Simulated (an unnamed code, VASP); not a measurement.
As3I in VASP and in the unnamed code

The input INCAR:

```
PREC = Accurate
ENCUT = 600
EDIFF = 1E-6
ISMEAR = 0
SIGMA = 0.1
LREAL = F
LASPH = T
NELM = 60
ALGO = Normal
ISIF = 3
LWAVE = F
LCHARG = F
GGA = PE
IBRION = 2
NSW = 100
EDIFFG = -0.01
```

File KPOINTS:

```
Automatic mesh
0
Gamma
  10 10 14
```

File POSCAR:

```
As3I
1.0
    4.9838679442      0.0000000000      0.0000000000
    0.0000000000      4.9838679442      0.0000000000
    0.0000000000      0.0000000000      3.6104613427
As I
3 1
Direct
    0.0000000000      0.5000000000      0.5000000000
    0.5000000000      0.0000000000      0.5000000000
    0.5000000000      0.5000000000      0.0000000000
    0.0000000000      0.0000000000      0.0000000000
```

Input for the unnamed code:

```yaml
crystal:
  lattice:
    - [4.9838679442, 0.0, 0.0]
    - [0.0, 4.9838679442, 0.0]
    - [0.0, 0.0, 3.6104613427]
  atoms:
    - { symbol: As, position: [0.0, 0.5, 0.5] }
    - { symbol: As, position: [0.5, 0.0, 0.5] }
    - { symbol: As, position: [0.5, 0.5, 0.0] }
    - { symbol: I, position: [0.0, 0.0, 0.0] }
basis:
  ecutwfc: 420
kpoints:
  mp_grid: { grid: [10, 10, 14] }
hamiltonian:
  xc: pbe
scf:
  occupations: { method: gaussian, width: 0.1 }
output:
  forces: true
  stress: true
  eigenvalues: true
relax:
  adjacent_minimum: "off"
  f_tol: 0.01
  max_steps: 80
  cell: { stress_tol: 0.05 }
```

Alike in both runs: task relaxation of cell and atoms; functional PBE; k mesh 10 × 10 × 14; occupations gaussian, width 0.1 eV; no spin polarisation.

```csv
,VASP,unnamed code
version,VASP 6.6.1,unnamed code
potentials or method,"VASP PAW PBE potentials, release 64 (As, I)","scalar-relativistic, plane waves, PAW"
plane-wave cutoff (eV),600,420
valence electrons in the cell,22,62
```

|  | VASP | unnamed code | unnamed code less VASP |
| --- | --- | --- | --- |
| gap on the k mesh at the Fermi level, each at its own relaxed structure (eV) | none | none | - |
| relaxed volume (Å³/atom) | 22.48 | 22.48 | +0.006 |
| relaxed length of the cell vector where the two differ most in proportion (Å) | 3.452 | 3.444 | -0.0077 |

A gap of «none» marks a metal or a gap that the smearing closes. VASP's potentials hold 22 valence electrons a cell and the unnamed code's 62, so a difference there can come from the potentials and not from the codes.

Spin-orbit coupling is off throughout.

Time and hardware:

|  | VASP | unnamed code |
| --- | --- | --- |
| wall time | not given | 213 s |
| run on | 1 core | 1 thread |
| processor | Intel Xeon Platinum 8488C (Sapphire Rapids) | Arm Neoverse V1 |
| launch command | `mpirun -np 1 vasp_std > vasp.out` | `dft run input.yaml --threads 1 --pin off --max-ram 2560MiB --backend cpu --events-out ev --progress --plain --runs-dir out` |

Each run was timed once on a host shared with other jobs, which can slow it. The unnamed code's time covers its whole relaxation, of 6 steps. The unnamed code was a development build. These times show the scale of the cost.
